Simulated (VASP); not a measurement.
# MoN2 (R3m) in VASP: further runs

MoN2 is run at these levels: PBE+D3(BJ); tasks: single point, relaxation of cell and atoms.

All numbers are computed with VASP 6.6.1; they aren't measurements. Logs are shortened: lines on timing, memory, paths and dates and some standing lists are left out, and cuts for length are marked.

## (1) The cell of the first run

It takes space group R3m (No. 160, trigonal). Conventional cell: a = 3.024 Å, b = 3.024 Å, c = 10.806 Å, α = 90.00°, β = 90.00°, γ = 120.00°. Mo (site symmetry 3m) has 7 N at 1.94 to 2.41 Å within 2.6 Å. N (site symmetry 3m) has 4 N at 2.05 to 2.34 Å and 4 Mo at 2.11 to 2.41 Å within 2.7 Å. N (site symmetry 3m) has 3 Mo at 1.94 Å and 4 N at 2.05 to 2.34 Å within 2.6 Å.

## (2) Single point, PBE+D3(BJ)

INCAR reads:

```
SYSTEM = MoN2
  ALGO = Normal
  EDIFF = 1E-6
  ENCUT = 600
  GGA = PE
  GGA_COMPAT = .FALSE.
  ISIF = 2
  ISMEAR = 0
  IVDW = 12
  LASPH = .TRUE.
  LCHARG = .FALSE.
  LREAL = .FALSE.
  LWAVE = .FALSE.
  NBANDS = 19
  NELM = 120
  PREC = Accurate
  SIGMA = 0.1
```

KPOINTS reads:

```
k-points
0
G
  9 9 9
  0 0 0
```

POSCAR reads:

```
MoN2
1.0
    1.5119232896      0.8729093171      3.6021007067
   -1.5119232896      0.8729093171      3.6021007067
    0.0000000000     -1.7458186377      3.6021007059
Mo N
1 2
Direct
    1.0082304314      0.0082304314      0.0082304314
    0.2311584085      0.2311584085      0.2311584085
    0.4206111601      0.4206111601      0.4206111601
```

Potentials or basis: VASP PAW PBE potentials, release 64 (Mo_sv, N).

Launch:

```bash
cat potpaw_PBE.64/Mo_sv/POTCAR potpaw_PBE.64/N/POTCAR > POTCAR
mpirun -np 1 vasp_std > vasp.out
```

OUTCAR:

```text
SYSTEM = MoN2
   EDIFF = 1E-6
   ENCUT = 600
   GGA = PE
   ISIF = 2
   ISMEAR = 0
   IVDW = 12
   LASPH = .TRUE.
   LREAL = .FALSE.
   NELM = 120
   PREC = Accurate
 IVDW          = 12

 ion  position               nearest neighbor table
   1  0.008  0.008  0.008-   3 1.94   3 1.94   3 1.94   2 2.11   2 2.11   2 2.11   2 2.41
   2  0.231  0.231  0.231-   1 2.11   1 2.11   1 2.11   1 2.41
   3  0.421  0.421  0.421-   1 1.94   1 1.94   1 1.94

  LATTYP: Found a trigonal (rhomboedric) cell.
 ALAT       =     4.0028754928
 COS(alpha) =     0.7146713734

  Lattice vectors:

 A1 = (   1.5119232896,   0.8729093171,   3.6021007067)
 A2 = (  -1.5119232896,   0.8729093171,   3.6021007067)
 A3 = (   0.0000000000,  -1.7458186377,   3.6021007059)

Analysis of symmetry for initial positions (statically):
=====================================================================
 Subroutine PRICEL returns:
 Original cell was already a primitive cell.

 Routine SETGRP: Setting up the symmetry group for a
 trigonal (rhombohedral) supercell.

 Subroutine GETGRP returns: Found  6 space group operations
 (whereof  6 operations were pure point group operations)
 out of a pool of 12 trial point group operations.

The static configuration has the point symmetry C_3v.

Analysis of symmetry for dynamics (positions and initial velocities):
=====================================================================
 Subroutine PRICEL returns:
 Original cell was already a primitive cell.

 Routine SETGRP: Setting up the symmetry group for a
 trigonal (rhombohedral) supercell.

 Subroutine GETGRP returns: Found  6 space group operations
 (whereof  6 operations were pure point group operations)
 out of a pool of 12 trial point group operations.

The dynamic configuration has the point symmetry C_3v.

 Subroutine INISYM returns: Found  6 space group operations
 (whereof  6 operations are pure point group operations),
 and found     1 'primitive' translations

----------------------------------------------------------------------------------------

                                     Primitive cell

  volume of cell :      28.5237

  direct lattice vectors                    reciprocal lattice vectors
     1.511923290  0.872909317  3.602100707     0.330704609  0.190932395  0.092538594
    -1.511923290  0.872909317  3.602100707    -0.330704609  0.190932395  0.092538594
     0.000000000 -1.745818638  3.602100706     0.000000000 -0.381864790  0.092538593

  length of vectors
     4.002875493  4.002875493  4.002875493     0.392917433  0.392917433  0.392917433

  position of ions in fractional coordinates (direct lattice)
     0.008230431  0.008230431  0.008230431
     0.231158409  0.231158409  0.231158409
     0.420611160  0.420611160  0.420611160

  ion indices of the primitive-cell ions
   primitive index   ion index
                 1           1
                 2           2
                 3           3

----------------------------------------------------------------------------------------

 KPOINTS: k-points

Automatic generation of k-mesh.
 Grid dimensions read from file:
 generate k-points for:    9    9    9

 Generating k-lattice:

  Cartesian coordinates                     Fractional coordinates (reciprocal lattice)
     0.036744957  0.021214711  0.010282066     0.111111111 -0.000000000 -0.000000000
    -0.036744957  0.021214711  0.010282066    -0.000000000  0.111111111 -0.000000000
     0.000000000 -0.042429421  0.010282066     0.000000000  0.000000000  0.111111111

  Length of vectors
     0.043657493  0.043657493  0.043657493

  Shift w.r.t. Gamma in fractional coordinates (k-lattice)
     0.000000000  0.000000000  0.000000000

 Subroutine IBZKPT returns following result:
 ===========================================

 Found     85 irreducible k-points:

 Following reciprocal coordinates:
            Coordinates               Weight
  0.000000  0.000000  0.000000      1.000000
  0.111111  0.000000 -0.000000      6.000000
  0.222222  0.000000 -0.000000      6.000000
  0.333333  0.000000 -0.000000      6.000000
  0.444444  0.000000 -0.000000      6.000000
  0.111111  0.111111 -0.000000      6.000000
[... 16 lines left out ...]
 -0.333333  0.333333  0.000000      6.000000
  0.444444  0.444444 -0.000000      6.000000
 [... further k-points ...]
   k-points           NKPTS =     85   k-points in BZ     NKDIM =     85   number of bands    NBANDS=     19
   number of dos      NEDOS =    301   number of ions     NIONS =      3
   total plane-waves  NPLWV =  32768
   dimension x,y,z NGX =    32 NGY =   32 NGZ =   32
   dimension x,y,z NGXF=    64 NGYF=   64 NGZF=   64
   ions per type =               1   2
   NGX,Y,Z   is equivalent  to a cutoff of  13.29, 13.29, 13.29 a.u.
   NGXF,Y,Z  is equivalent  to a cutoff of  26.58, 26.58, 26.58 a.u.
 SYSTEM =  MoN2
   PREC   = accura    normal or accurate (medium, high low for compatibility)
   ISTART =      0    job   : 0-new  1-cont  2-samecut
   ICHARG =      2    charge: 1-file 2-atom 10-const
   ISPIN  =      1    spin polarized calculation?
   LNONCOLLINEAR =      F non collinear calculations
   LSORBIT =      F    spin-orbit coupling
   LASPH  =      T    aspherical Exc in radial PAW
   ENCUT  =  600.0 eV  44.10 Ry    6.64 a.u.   7.99  7.99  7.99*2*pi/ulx,y,z
   NELM   =    120;   NELMIN=  2; NELMDL= -5     # of ELM steps
   EDIFF  = 0.1E-05   stopping-criterion for ELM
   LREAL  =      F    real-space projection
   EDIFFG = 0.1E-04   stopping-criterion for IOM
   NSW    =      0    number of steps for IOM
   IBRION =     -1    ionic relax: 0-MD 1-quasi-New 2-CG
   NFREE  =      0    steps in history (QN), initial steepest desc. (CG)
   ISIF   =      2    stress and relaxation
   ISYM   =      2    0-nonsym 1-usesym 2-fastsym
   POTIM  = 0.5000    time-step for ionic-motion
   TEBEG  =    0.0;   TEEND  =   0.0 temperature during run
   PSTRESS=    0.0 pullay stress
   NELECT =      24.0000    total number of electrons
   NUPDOWN=      -1.0000    fix difference up-down
   EMIN   =  10.00;   EMAX   =-10.00  energy-range for DOS
   EFERMI =   0.00;   METHOD = LEGACY
   ISMEAR =     0;   SIGMA  =   0.10  broadening in eV -4-tet -1-fermi 0-gaus
   EFERMI_NEDOS =   21; number of points for ismear=-14 and -15
   IALGO  =     38    algorithm
   IMIX   =      4    mixing-type and parameters
     AMIX     =   0.40;   BMIX     =  1.00
     AMIX_MAG =   1.60;   BMIX_MAG =  1.00
  volume/ion in A,a.u.               =       9.51        64.16
  Fermi-wavevector in a.u.,A,eV,Ry     =   1.545527  2.920622 32.499605  2.388654
  Thomas-Fermi vector in A             =   2.650893
   LORBIT       =      0    0 simple, 1 ext, 2 COOP (PROOUT), +10 PAW based schemes
   GGA     = PE    functional components
   LHFCALC =     F    Hartree Fock is set to
   AEXX    =    0.0000 exact exchange contribution
   IVDW    =    12    specifies the selected vdW correction
   LEPSILON=     F    determine dielectric tensor
   LRPA    =     F    only Hartree local field effects (RPA)
 non-spin polarized calculation
 Gauss-broadening in eV      SIGMA  =   0.10
  energy-cutoff  :      600.00
  volume of cell :       28.52
 maximum number of plane-waves:       965
   NGX = 15   NGY = 15   NGZ = 15

 number of electron      23.9999999 magnetization

 Free energy of the ion-electron system (eV)
  ---------------------------------------------------
  ext. energy  EPLUGINS =         0.00000000
  ---------------------------------------------------
  free energy    TOTEN  =       -26.00402512 eV

  energy without entropy =      -26.00007085  energy(sigma->0) =      -26.00204799

 E-fermi :  10.3640     XC(G=0): -12.9722

 val. band max:       10.3505968245   @ k =   0.3333   0.0000  -0.0000
 cond. band min:      10.4007644216   @ k =  -0.1111   0.2222   0.1111
 fundamental gap:      0.0501675971
 Fermi energy:        10.3640467274

 k-point     1 :       0.0000    0.0000    0.0000
  band No.  band energies     occupation
      1     -51.7556      2.00000
      2     -25.8394      2.00000
      3     -25.6649      2.00000
      4     -25.6649      2.00000
      5      -7.7193      2.00000
      6      -1.7071      2.00000
[... 11 lines left out ...]
     18      15.8421      0.00000
     19      23.1676      0.00000

 k-point     2 :       0.1111    0.0000   -0.0000
  band No.  band energies     occupation
      1     -51.7458      2.00000
      2     -25.8290      2.00000
      3     -25.7574      2.00000
      4     -25.6843      2.00000
      5      -7.4984      2.00000
      6      -1.9190      2.00000
[... 11 lines left out ...]
     18      16.3111      0.00000
     19      23.6242      0.00000

 k-point     3 :       0.2222    0.0000   -0.0000
  band No.  band energies     occupation
      1     -51.7208      2.00000
      2     -25.9972      2.00000
      3     -25.7902      2.00000
      4     -25.7330      2.00000
      5      -6.9317      2.00000
      6      -2.4349      2.00000
[... 11 lines left out ...]
     18      17.8256      0.00000
     19      24.1086      0.00000

 k-point     4 :       0.3333    0.0000   -0.0000
  band No.  band energies     occupation
      1     -51.6923      2.00000
      2     -26.2528      2.00000
      3     -25.7878      2.00000
      4     -25.7529      2.00000
      5      -6.2675      2.00000
      6      -2.9987      2.00000
[... 407 lines left out ...]
     18      22.4332      0.00000
     19      23.1819      0.00000

 k-point    23 :      -0.3333    0.3333    0.0000
  band No.  band energies     occupation
      1     -51.6602      2.00000
      2     -26.2914      2.00000
      3     -26.1004      2.00000
      4     -25.7174      2.00000
      5      -5.2798      2.00000
      6      -3.8110      2.00000
[... 11 lines left out ...]
     18      22.1650      0.00000
     19      23.5653      0.00000

 k-point    24 :       0.4444    0.4444   -0.0000
  band No.  band energies     occupation
      1     -51.6729      2.00000
      2     -26.4076      2.00000
      3     -25.8293      2.00000
      4     -25.7482      2.00000
      5      -5.4519      2.00000
      6      -4.1031      2.00000
[... 11 lines left out ...]
     18      21.6830      0.00000
     19      23.3331      0.00000

 [... further k-points ...]

------------------------ aborting loop because EDIFF is reached ----------------------------------------

 Edisp (eV)   -1.01310

 E8    (eV) :    -0.3950

  FORCE on cell =-STRESS in cart. coord.  units (eV):
  Direction    XX          YY          ZZ          XY          YZ          ZX
  --------------------------------------------------------------------------------------
  -------------------------------------------------------------------------------------
  Total       3.71676     3.71676     3.66204     0.00000    -0.00000     0.00000
  in kB     208.77046   208.77046   205.69677     0.00000    -0.00000     0.00000
  external pressure =      207.75 kB  Pullay stress =        0.00 kB

 VOLUME and BASIS-vectors are now :
 -----------------------------------------------------------------------------
  energy-cutoff  :      600.00
  volume of cell :       28.52
      direct lattice vectors                 reciprocal lattice vectors
     1.511923290  0.872909317  3.602100707     0.330704609  0.190932395  0.092538594
    -1.511923290  0.872909317  3.602100707    -0.330704609  0.190932395  0.092538594
     0.000000000 -1.745818638  3.602100706     0.000000000 -0.381864790  0.092538593

 POSITION                                       TOTAL-FORCE (eV/Angst)
 -----------------------------------------------------------------------------------
      0.00000     -0.00000      0.08894         0.000000      0.000000     -0.011500
      0.00000     -0.00000      2.49797         0.000000      0.000000     -0.025633
      0.00000     -0.00000      4.54525         0.000000     -0.000000      0.037133
 -----------------------------------------------------------------------------------
    total drift:                               -0.000000      0.000000     -0.000295

  FREE ENERGIE OF THE ION-ELECTRON SYSTEM (eV)
  ---------------------------------------------------
  free  energy   TOTEN  =       -27.0171238579 eV

  energy  without entropy=      -27.0131695877  energy(sigma->0) =      -27.01514672
```

Wall time 2 min (1 thread of Oxide Virtual Turin-like, shared host); peak memory 0.19 GiB.

What came out:

| Item | Value |
| --- | --- |
| Free energy | -27.0171 eV |
| Pressure | 20.8 GPa |
| Largest force | 0.037 eV/Å |
| Band gap on the k mesh | zero (bands 12 and 13 overlap by 2.77 eV) |
| Dispersion energy per atom | -0.338 eV |

Forces in eV/Å, atoms in the order of the input:
```
Mo   0.000  0.000 -0.011
N    0.000  0.000 -0.026
N    0.000  0.000  0.037
```

Stress tensor (GPa, compression positive):
```
20.88  0.00  0.00
 0.00 20.88  0.00
 0.00  0.00 20.57
```

Caveat: the cell stands under pressure.

## (3) Single point, PBE+D3(BJ)

INCAR reads:

```
SYSTEM = MoN2
PREC     = Accurate       ! precision mode
ENCUT    = 600            ! plane-wave cutoff, eV
EDIFF    = 1E-6           ! SCF threshold, eV
ISMEAR   = 1              ! smearing method
SIGMA    = 0.2            ! smearing width, eV
LREAL    = .False.        ! projectors in reciprocal space
LASPH    = .True.         ! aspherical terms in the spheres
NELM     = 120            ! most SCF steps
ALGO     = Normal         ! electronic algorithm
ISIF     = 2              ! what is computed and relaxed
LWAVE    = .False.        ! write WAVECAR
LCHARG   = .False.        ! write CHGCAR
GGA      = PE             ! functional
IVDW     = 12             ! dispersion correction
NBANDS   = 19             ! bands
GGA_COMPAT= .False.
```

KPOINTS reads:

```
Automatic mesh
0
Gamma
  18 18 18
  0 0 0
```

POSCAR reads:

```
MoN2
1.0
    1.5101362839      0.8718775889      3.6107190818
   -1.5101362839      0.8718775889      3.6107190818
    0.0000000000     -1.7437551812      3.6107190810
Mo N
1 2
Direct
    1.0079808946      0.0079808946      0.0079808946
    0.2312536319      0.2312536319      0.2312536319
    0.4207654735      0.4207654735      0.4207654735
```

Potentials or basis: VASP PAW PBE potentials, release 64 (Mo_sv, N).

Launch:

```bash
cat potpaw_PBE.64/Mo_sv/POTCAR potpaw_PBE.64/N/POTCAR > POTCAR
mpirun -np 1 vasp_std > vasp.out
```

Wall time 9 min (1 thread of Oxide Virtual Turin-like, shared host); peak memory 0.44 GiB.

It converged, with:

* Free energy: -27.0070 eV
* Pressure: 20.8 GPa
* Largest force: 0.040 eV/Å
* Band gap on the k mesh: zero (bands 12 and 13 overlap by 3.08 eV)
* Dispersion energy per atom: -0.338 eV

Forces on the atoms (eV/Å):
```
Mo   0.000  0.000 -0.009
N    0.000  0.000 -0.030
N    0.000  0.000  0.040
```

Stress tensor (GPa, compression positive):
```
20.87  0.00  0.00
 0.00 20.87  0.00
 0.00  0.00 20.53
```

Levels at points of the mesh, in eV from the Fermi level:
| k point | band 10 | band 11 | band 12 | band 13 | band 14 | band 15 |
| --- | --- | --- | --- | --- | --- | --- |
| (0.00, 0.00, 0.00) | -3.98 | -3.98 | 1.92 | 2.36 | 2.68 | 2.68 |
| (0.50, 0.00, 0.00) | -3.87 | -2.57 | 0.40 | 0.74 | 1.42 | 2.43 |
| (0.50, 0.50, 0.00) | -3.58 | -2.80 | -2.18 | 1.20 | 1.71 | 1.84 |
| (0.50, 0.50, 0.50) | -2.87 | -2.87 | -1.91 | 1.72 | 1.82 | 1.82 |

Caveat: the cell stands under pressure.

## (4) Relaxation of cell and atoms, PBE+D3(BJ), target pressure 20.4 GPa, at which the enthalpy is minimised

INCAR reads:

```
  PREC = Accurate
  ENCUT = 600
  EDIFF = 1E-7
  ISMEAR = 1
  SIGMA = 0.2
  LREAL = False
  LASPH = True
  NELM = 120
  ALGO = Normal
  ISIF = 3
  LWAVE = False
  LCHARG = False
  GGA = PE
  IVDW = 12
  IBRION = 2
  NSW = 100
  EDIFFG = -0.002
  PSTRESS = 204.0
  GGA_COMPAT = False
  NELMIN = 4
```

KPOINTS reads:

```
regular mesh
0
Gamma
  18 18 18
```

POSCAR reads:

```
MoN2
1.0
    1.5119232896      0.8729093171      3.6021007067
   -1.5119232896      0.8729093171      3.6021007067
    0.0000000000     -1.7458186377      3.6021007059
Mo N
1 2
Direct
    1.0082304314      0.0082304314      0.0082304314
    0.2311584085      0.2311584085      0.2311584085
    0.4206111601      0.4206111601      0.4206111601
```

Launch:

```bash
cat potpaw_PBE.64/Mo_sv/POTCAR potpaw_PBE.64/N/POTCAR > POTCAR
mpirun -np 1 vasp_std > vasp.out
```

Run time: 29 min. Hardware: 1 thread of Oxide Virtual Turin-like, shared host; peak memory 0.43 GiB.

The run converged. Its results:

```
Free energy                                                : -27.0078 eV
Relaxed volume                                             : 9.51 Å³/atom
Relaxed cell                                               : a = 4.007 Å, b = 4.007 Å, c = 4.007 Å, α = 44.30°, β = 44.30°, γ = 44.30°
Space group after relaxing (to 0.1 Å)                      : R3m (No. 160)
Energy change on relaxing (the run minimises the enthalpy) : -0.4 meV/atom
Ionic steps                                                : 8
Pressure after relaxing                                    : 20.4 GPa
Band gap on the k mesh                                     : zero (bands 12 and 13 overlap by 3.07 eV)
Dispersion energy per atom                                 : -0.338 eV
```

Step by step:
```tsv
step	energy change (eV)	largest force (eV/Å)	pressure (GPa)	volume (Å³)
1	0.0000	0.0892	20.79	28.52
2	-0.0121	0.0844	19.04	28.62
3	-0.0053	0.0203	20.06	28.56
4	0.0008	0.0158	20.53	28.52
5	-0.0006	0.0076	20.43	28.53
6	-0.0010	0.0046	20.40	28.53
7	-0.0009	0.0032	20.41	28.53
8	-0.0011	0.0012	20.40	28.53
```

Final structure:
```
CELL_PARAMETERS angstrom
1.51094 0.87234 3.60759
-1.51094 0.87234 3.60759
0.00000 -1.74468 3.60759
ATOMIC_POSITIONS crystal
Mo 0.00800 0.00800 0.00800
N 0.23111 0.23111 0.23111
N 0.42090 0.42090 0.42090
```

Levels at points of the mesh, in eV from the Fermi level:
| k point | band 10 | band 11 | band 12 | band 13 | band 14 | band 15 |
| --- | --- | --- | --- | --- | --- | --- |
| (0.00, 0.00, 0.00) | -3.98 | -3.98 | 1.91 | 2.37 | 2.67 | 2.67 |
| (0.50, 0.00, 0.00) | -3.86 | -2.57 | 0.40 | 0.74 | 1.42 | 2.43 |
| (0.50, 0.50, 0.00) | -3.58 | -2.80 | -2.17 | 1.20 | 1.71 | 1.85 |
| (0.50, 0.50, 0.50) | -2.86 | -2.86 | -1.92 | 1.71 | 1.81 | 1.81 |

Caveat: the cell is relaxed towards a set pressure, so the run minimises the enthalpy, not the energy.

## (5) Summary

```tsv
task	cell	k mesh	smearing	gap on the mesh (eV)	pressure (GPa)	largest force (eV/Å)
single point	a = 4.003 Å, angles 44.4°, 3 atoms, atomic positions A	9 × 9 × 9	gaussian 0.1 eV	none	20.8	0.04
single point	a = 4.010 Å, angles 44.2°, 3 atoms, atomic positions B	18 × 18 × 18	methfessel-paxton 0.2 eV	none	20.8	0.04
relaxation of cell and atoms	relaxed to 20.4 GPa from a = 4.003 Å, angles 44.4°, 3 atoms, atomic positions A	18 × 18 × 18	methfessel-paxton 0.2 eV	none	20.4	-
```

Alike in all rows: level PBE+D3(BJ); potentials or basis VASP PAW PBE potentials, release 64 (Mo_sv, N); no spin polarisation; cutoff (eV) 600.

Caveats: the cell stands under pressure (at least some runs); the cell is relaxed towards a set pressure, so the run minimises the enthalpy, not the energy (at least some runs).

Total energies depend on the potentials used, so only differences within one code and one set of settings carry meaning.

The gap in the log of VASP goes by the Fermi energy; the results here count the filled bands.